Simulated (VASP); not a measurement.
Input of a VASP 6.6.1 run:

The input INCAR:

```
ALGO     = Normal         # electronic algorithm
EDIFF    = 1E-6           # SCF threshold, eV
ENCUT    = 600            # plane-wave cutoff, eV
GGA      = PE             # functional
GGA_COMPAT= False        
ISIF     = 2              # what is computed and relaxed
ISMEAR   = 0              # smearing method
LASPH    = True           # aspherical terms in the spheres
LCHARG   = False          # write CHGCAR
LREAL    = False          # projectors in reciprocal space
LWAVE    = False          # write WAVECAR
NBANDS   = 19             # bands
NELM     = 120            # most SCF steps
PREC     = Accurate       # precision mode
SIGMA    = 0.019000000000000003 # smearing width, eV
```

File KPOINTS:

```
k-points
0
Gamma
  9 9 9
```

POSCAR

```
ZrO2
1.0
    0.0000000000      2.5450727058      2.5450727058
    2.5450727058      0.0000000000      2.5450727058
    2.5450727058      2.5450727058      0.0000000000
Zr O
1 2
Direct
    0.0000000000      0.0000000000      0.0000000000
    0.7500000000      0.7500000000      0.7500000000
    0.2500000000      0.2500000000      0.2500000000
```

Potentials or basis: VASP PAW PBE potentials, release 64 (Zr_sv, O).

Run with:

```bash
$ cat potpaw_PBE.64/Zr_sv/POTCAR potpaw_PBE.64/O/POTCAR > POTCAR
$ mpirun -np 1 vasp_std > vasp.out
```

Estimate the band gap on the k mesh.

3.40 eV (least direct gap 3.88 eV).

What does it give for the pressure?

3.8 GPa.

Caveat: the cell stands under pressure; an odd mesh through Γ misses points on the zone boundary, where band edges can lie.

Run time: the PBE single point behind this (3 atoms in its input) took 31 s on one MPI rank of Intel Xeon 8259CL. The host was shared with other jobs.
